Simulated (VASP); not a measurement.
# Pr2F3 (P4/mmm) in VASP: further runs, part 2 of 2

VASP 6.6.1.

## (3) Relaxation of cell and atoms, PBE

This run uses another cell than the first one, of 17.96 Å³/atom.

Input file INCAR:

```
SYSTEM = Pr2F3
ALGO     = Normal         ! electronic algorithm
EDIFF    = 1E-7           ! SCF threshold, eV
EDIFFG   = -0.01          ! ionic threshold
ENCUT    = 600            ! plane-wave cutoff, eV
GGA      = PE             ! functional
GGA_COMPAT= .False.      
IBRION   = 2              ! ionic algorithm
ISIF     = 3              ! what is computed and relaxed
ISMEAR   = 0              ! smearing method
LASPH    = .True.         ! aspherical terms in the spheres
LCHARG   = .False.        ! write CHGCAR
LMAXMIX  = 6              ! l up to which the mixer works
LREAL    = .False.        ! projectors in reciprocal space
LWAVE    = .False.        ! write WAVECAR
NELM     = 200            ! most SCF steps
NELMIN   = 4            
NSW      = 100            ! ionic steps
PREC     = Accurate       ! precision mode
SIGMA    = 0.1            ! smearing width, eV
```

Input file KPOINTS:

```
k-points
0
Gamma
  12 12 6
  0 0 0
```

Input file POSCAR:

```
Pr2F3
1.0
    3.3698532634      0.0000000000      0.0000000000
    0.0000000000      3.3698532634      0.0000000000
    0.0000000000      0.0000000000      7.9068117701
Pr F
2 3
Direct
    0.5000000000      0.5000000000      0.2178546287
    0.5000000000      0.5000000000      0.7821453713
    0.0000000000      0.0000000000      0.3254863328
    0.0000000000      0.0000000000      0.6745136672
    0.0000000000      0.0000000000      0.0000000000
```

Potentials or basis: VASP PAW PBE potentials, release 64 (Pr_3, F), 4f in core.

Command:

```sh
$ cat potpaw_PBE.64/Pr_3/POTCAR potpaw_PBE.64/F/POTCAR > POTCAR
$ mpirun -np 1 vasp_std > vasp.out
```

It took 28 min on 1 thread of Intel Xeon Platinum 8375C at 2.90GHz (Ice Lake), shared host; peak memory 0.41 GiB.

It converged, with:

| Property | Result |
| --- | --- |
| Free energy | -27.7492 eV |
| Relaxed volume | 17.84 Å³/atom |
| Relaxed cell | a = 3.390 Å, b = 3.390 Å, c = 7.760 Å, α = 90.00°, β = 90.00°, γ = 90.00° |
| Space group after relaxing (to 0.1 Å) | P4/mmm (No. 123) |
| Energy gained by relaxing | 1.8 meV/atom |
| Ionic steps | 9 |
| Pressure after relaxing | 0.0 GPa |
| Largest force after relaxing | 0.008 eV/Å |
| Band gap on the k mesh | zero (an odd number of electrons rules out a gap without spin polarisation) |

Forces in eV/Å, atoms in the order of the input:
```
Pr   0.000  0.000 -0.004
Pr   0.000  0.000  0.004
F    0.000  0.000  0.008
F    0.000  0.000 -0.008
F    0.000  0.000  0.000
```

Step by step:
| step | energy change (eV) | largest force (eV/Å) | pressure (GPa) | volume (Å³) |
| --- | --- | --- | --- | --- |
| 1 | 0.0000 | 0.1148 | -0.15 | 89.79 |
| 2 | -0.0031 | 0.0804 | -0.01 | 89.57 |
| 3 | -0.0059 | 0.1092 | 0.30 | 89.13 |
| 4 | -0.0077 | 0.0604 | -0.05 | 89.59 |
| 5 | -0.0078 | 0.0433 | -0.17 | 89.75 |
| 6 | -0.0082 | 0.0435 | 0.04 | 89.50 |
| 7 | -0.0082 | 0.0397 | 0.01 | 89.55 |
| 8 | -0.0085 | 0.0323 | 0.00 | 89.45 |
| 9 | -0.0091 | 0.0085 | -0.01 | 89.18 |

Final structure:
```cif
data_structure
_symmetry_space_group_name_H-M 'P 1'
_symmetry_Int_Tables_number 1
_cell_length_a 3.3900
_cell_length_b 3.3900
_cell_length_c 7.7598
_cell_angle_alpha 90.000
_cell_angle_beta 90.000
_cell_angle_gamma 90.000
_cell_volume 89.18
loop_
_atom_site_label
_atom_site_type_symbol
_atom_site_fract_x
_atom_site_fract_y
_atom_site_fract_z
_atom_site_occupancy
Pr1 Pr 0.50000 0.50000 0.22284 1
Pr2 Pr 0.50000 0.50000 0.77716 1
F1 F 0.00000 0.00000 0.32427 1
F2 F 0.00000 0.00000 0.67573 1
F3 F 0.00000 0.00000 0.00000 1
```

Levels at points of the mesh, in eV from the Fermi level:
```
           k point  band 18  band 19  band 20  band 21  band 22  band 23  band 24  band 25
(0.00, 0.00, 0.00)    -6.69    -6.69    -5.81    -2.21    -1.81    -1.43     0.53     1.57
(0.50, 0.00, 0.00)    -7.16    -6.58    -5.76    -0.88    -0.65     0.37     0.85     1.80
(0.50, 0.50, 0.00)    -7.17    -7.17    -5.70    -0.13     1.21     1.21     1.63     2.13
(0.00, 0.00, 0.50)    -6.69    -6.69    -6.30    -2.15    -1.89    -0.25     0.28     0.78
(0.50, 0.00, 0.50)    -6.68    -6.57    -6.17    -0.38     0.06     0.06     1.00     1.40
(0.50, 0.50, 0.50)    -7.11    -7.01    -6.07     0.91     1.56     1.56     1.57     1.57
```

Caveat: spin-orbit coupling is left out, which moves the levels of the heavy elements; the 4f electrons are frozen in the core, so they carry no moment and show no levels; an odd number of electrons without spin polarisation forces a metal; a magnetic or distorted state may lie lower; the run has no spin polarisation.

## (4) Single point, PBE

This run uses another cell than the first one, of 17.96 Å³/atom.

Input file INCAR:

```
SYSTEM = Pr2F3
  ALGO = All
  EDIFF = 1E-6
  ENCUT = 800
  GGA = PE
  GGA_COMPAT = .False.
  ISEARCH = 1
  ISIF = 2
  ISMEAR = 0
  KPAR = 4
  LASPH = .True.
  LCHARG = .False.
  LMAXMIX = 6
  LREAL = .False.
  LWAVE = .False.
  NBANDS = 32
  NELM = 300
  PREC = Accurate
  SIGMA = 0.1
```

Input file KPOINTS:

```
k-points
0
Gamma
  6 6 2
  0 0 0
```

POSCAR is that of step 3.

Potentials or basis: VASP PAW PBE potentials, release 64 (Pr, F).

Command:

```sh
$ cat potpaw_PBE.64/Pr/POTCAR potpaw_PBE.64/F/POTCAR > POTCAR
$ mpirun -np 4 vasp_std > vasp.out
```

Wall time 4 min (4 MPI ranks of AMD EPYC 9R45 (Zen 5), shared host); peak memory 0.39 GiB.

It converged, with:

```yaml
Free_energy: -28.1952 eV
Pressure: -4.3 GPa
Largest_force: 0.286 eV/Å
Band_gap_on_the_k_mesh: zero (an odd number of electrons rules out a gap without spin polarisation)
```

Forces on the atoms (eV/Å):
```
Pr   0.000  0.000 -0.050
Pr   0.000  0.000  0.050
F    0.000  0.000 -0.286
F    0.000  0.000  0.286
F    0.000  0.000  0.000
```

Stress tensor (GPa, compression positive):
```
-5.56  0.00  0.00
 0.00 -5.56  0.00
 0.00  0.00 -1.85
```

Levels at points of the mesh, in eV from the Fermi level:
```tsv
k point	band 20	band 21	band 22	band 23	band 24	band 25	band 26	band 27
(0.00, 0.00, 0.00)	-5.93	-1.60	-1.21	-1.08	-0.12	-0.11	0.06	0.10
(0.50, 0.00, 0.00)	-5.89	-0.49	-0.29	-0.03	-0.02	0.06	0.10	0.13
(0.50, 0.50, 0.00)	-5.83	-0.03	-0.03	-0.02	0.08	0.08	0.09	0.11
(0.00, 0.00, 0.50)	-6.40	-1.55	-1.28	-0.19	-0.09	-0.02	0.05	0.10
(0.50, 0.00, 0.50)	-6.28	-0.19	-0.16	-0.02	0.00	0.04	0.15	0.17
(0.50, 0.50, 0.50)	-6.18	-0.02	0.02	0.02	0.02	0.02	0.11	0.11
```

Caveat: the k points lie up to 0.40 Å⁻¹ apart, too coarse for converged energies and pressures of a metal; spin-orbit coupling is left out, which moves the levels of the heavy elements; an odd number of electrons without spin polarisation forces a metal; a magnetic or distorted state may lie lower; the run has no spin polarisation; semilocal functionals describe open f shells poorly, which spoils levels, moments and volumes. With open d or f shells a metallic result of PBE can be an artefact of self-interaction; +U or a hybrid may open a gap.

## (5) Single point, PBE

This run uses another cell than the first one, of 21.54 Å³/atom.

Input file INCAR:

```
ALGO     = All            # electronic algorithm
EDIFF    = 1E-6           # SCF threshold, eV
ENCUT    = 800            # plane-wave cutoff, eV
GGA      = PE             # functional
GGA_COMPAT= False        
ISEARCH  = 1            
ISIF     = 2              # what is computed and relaxed
ISMEAR   = 0              # smearing method
KPAR     = 4            
LASPH    = True           # aspherical terms in the spheres
LCHARG   = True           # write CHGCAR
LMAXMIX  = 6              # l up to which the mixer works
LREAL    = False          # projectors in reciprocal space
LVHAR    = True         
LWAVE    = False          # write WAVECAR
NBANDS   = 32             # bands
NELM     = 300            # most SCF steps
PREC     = Accurate       # precision mode
SIGMA    = 0.1            # smearing width, eV
```

Input file KPOINTS:

```
k-points
0
Gamma
  4 4 4
```

Input file POSCAR:

```
Pr2F3
1.0
    3.8631812200      0.0000000000      0.0000000000
    0.0000000000      3.8631812200      0.0000000000
    0.0000000000      0.0000000000      7.2153254100
Pr F
2 3
Direct
    0.5000000000      0.5000000000      0.2762724200
    0.5000000000      0.5000000000      0.7237275800
    0.0000000000      0.0000000000      0.3254997500
    0.0000000000      0.0000000000      0.6745002500
    0.0000000000      0.0000000000      0.0000000000
```

Command:

```sh
$ cat potpaw_PBE.64/Pr/POTCAR potpaw_PBE.64/F/POTCAR > POTCAR
$ mpirun -np 4 vasp_std > vasp.out
```

It took 8.4 min on 4 MPI ranks of Intel Xeon Platinum 8375C at 2.90GHz (Ice Lake), shared host; peak memory 0.45 GiB.

It converged, with:

| Property | Result |
| --- | --- |
| Free energy | -25.8695 eV |
| Pressure | -9.6 GPa |
| Largest force | 0.587 eV/Å |
| Band gap on the k mesh | zero (an odd number of electrons rules out a gap without spin polarisation) |

Forces on the atoms (eV/Å):
```
Pr   0.000  0.000 -0.587
Pr   0.000  0.000  0.587
F    0.000  0.000  0.190
F    0.000  0.000 -0.190
F    0.000  0.000  0.000
```

Stress tensor (GPa, compression positive):
```
-16.91   0.00   0.00
  0.00 -16.91   0.00
  0.00   0.00   5.11
```

Levels at points of the mesh, in eV from the Fermi level:
```
           k point  band 19  band 20  band 21  band 22  band 23  band 24  band 25  band 26  band 27  band 28
(0.00, 0.00, 0.00)    -3.97    -2.76    -1.34    -0.71    -0.08    -0.04     0.03     0.03     0.06     0.17
(0.50, 0.00, 0.00)    -3.88    -2.74    -0.37    -0.12     0.00     0.02     0.03     0.03     0.05     0.12
(0.50, 0.50, 0.00)    -4.47    -2.72    -0.27    -0.23    -0.23     0.08     0.08     0.10     0.10     0.13
(0.00, 0.00, 0.50)    -3.95    -3.33    -0.59    -0.26     0.00     0.03     0.04     0.05     0.05     0.18
(0.50, 0.00, 0.50)    -3.87    -3.16    -0.09     0.00     0.02     0.02     0.05     0.06     0.07     0.08
(0.50, 0.50, 0.50)    -4.41    -3.15    -0.27    -0.27     0.08     0.08     0.10     0.10     0.10     0.16
```

Caveat: the k points lie up to 0.41 Å⁻¹ apart, too coarse for converged energies and pressures of a metal; spin-orbit coupling is left out, which moves the levels of the heavy elements; an odd number of electrons without spin polarisation forces a metal; a magnetic or distorted state may lie lower; the run has no spin polarisation; semilocal functionals describe open f shells poorly, which spoils levels, moments and volumes.

## (6) Overview

| task | potentials or basis | cell | k mesh | cutoff (eV) | second try | gap on the mesh (eV) | pressure (GPa) | largest force (eV/Å) |
| --- | --- | --- | --- | --- | --- | --- | --- | --- |
| single point | VASP PAW PBE potentials, release 64 (Pr, F) | a = 3.375, b = 3.375, c = 7.831 Å, 5 atoms, atomic positions A | 4 × 4 × 4 | 800 | not_converged | none | -4.1 | 0.26 |
| relaxation of cell and atoms | VASP PAW PBE potentials, release 64 (Pr_3, F), 4f in core | relaxed from a = 3.370, b = 3.370, c = 7.907 Å, 5 atoms, atomic positions B | 12 × 12 × 6 | 600 | - | none | 0.0 | 0.01 |
| single point | VASP PAW PBE potentials, release 64 (Pr, F) | a = 3.370, b = 3.370, c = 7.907 Å, 5 atoms, atomic positions B | 6 × 6 × 2 | 800 | not_converged | none | -4.3 | 0.29 |
| single point | VASP PAW PBE potentials, release 64 (Pr, F) | a = 3.863, b = 3.863, c = 7.215 Å, 5 atoms, atomic positions C | 4 × 4 × 4 | 800 | not_converged | none | -9.6 | 0.59 |

Alike in all rows: level PBE; no spin polarisation; smearing gaussian 0.1 eV.

Caveats: some runs use coarse meshes; spin-orbit coupling is left out, which moves the levels of the heavy elements; an odd number of electrons without spin polarisation forces a metal; a magnetic or distorted state may lie lower; the run has no spin polarisation; semilocal functionals describe open f shells poorly, which spoils levels, moments and volumes (at least some runs); the 4f electrons are frozen in the core, so they carry no moment and show no levels (at least some runs).

Absolute energies hang on the potentials; compare differences alone.
